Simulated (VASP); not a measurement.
Write the native input for VASP 6.6.1 that does the following.

| Quantity | Value |
| --- | --- |
| Task | single point |
| Functional | PBE |
| Potentials or basis | VASP PAW PBE potentials, release 64 (In_d, Ga_d, As) |
| Cutoff | 520 eV |
| k mesh | 8 × 8 × 4 |
| Occupations | gaussian, width 0.1 eV |
| Spin | no spin polarisation |
| Dipole correction | no |
| Further INCAR settings | ALGO = Normal; EDIFF = 1e-07; NBANDS = 46 |

The structure of In3GaAs4 lies in POSCAR:

```
In3GaAs4
1.0
    4.2918683954      0.0000000000      0.0000000000
    0.0000000000      4.2918683954      0.0000000000
    0.0000000000      0.0000000000     12.1924857535
In Ga As
3 1 4
Direct
    0.5000000000      0.5000000000      0.2415252723
    0.5000000000      0.5000000000      0.7584747277
    0.0000000000      0.0000000000      0.5000000000
    0.0000000000      0.0000000000      0.0000000000
    0.5000000000      0.0000000000      0.1114645574
    0.0000000000      0.5000000000      0.8885354426
    0.0000000000      0.5000000000      0.3707350799
    0.5000000000      0.0000000000      0.6292649201
```

One way to write it, as run:

INCAR

```
  PREC = Accurate
  ENCUT = 520
  EDIFF = 1E-7
  ISMEAR = 0
  SIGMA = 0.1
  LREAL = F
  LASPH = T
  NELM = 60
  ALGO = Normal
  ISIF = 2
  LWAVE = F
  LCHARG = F
  GGA = PE
  NBANDS = 46
```

KPOINTS

```
Automatic mesh
0
Gamma
  8 8 4
```

Potentials or basis: VASP PAW PBE potentials, release 64 (In_d, Ga_d, As).

Command:

```console
$ cat potpaw_PBE.64/In_d/POTCAR potpaw_PBE.64/Ga_d/POTCAR potpaw_PBE.64/As/POTCAR > POTCAR
$ mpirun -np 1 vasp_std > vasp.out
```

It gave:

```yaml
Pressure: 0.1 GPa
Largest_force: 0.008 eV/Å
Band_gap_on_the_k_mesh: zero (filled and empty bands touch)
```

Caveat: semilocal functionals underestimate gaps, and a narrow one can read as zero; spin-orbit coupling is left out, which moves the levels of the heavy elements.

It took 3.7 min on 1 thread of Intel(R) Xeon(R) 6975P-C (Granite Rapids), with other jobs on the host, peak memory 0.56 GiB.
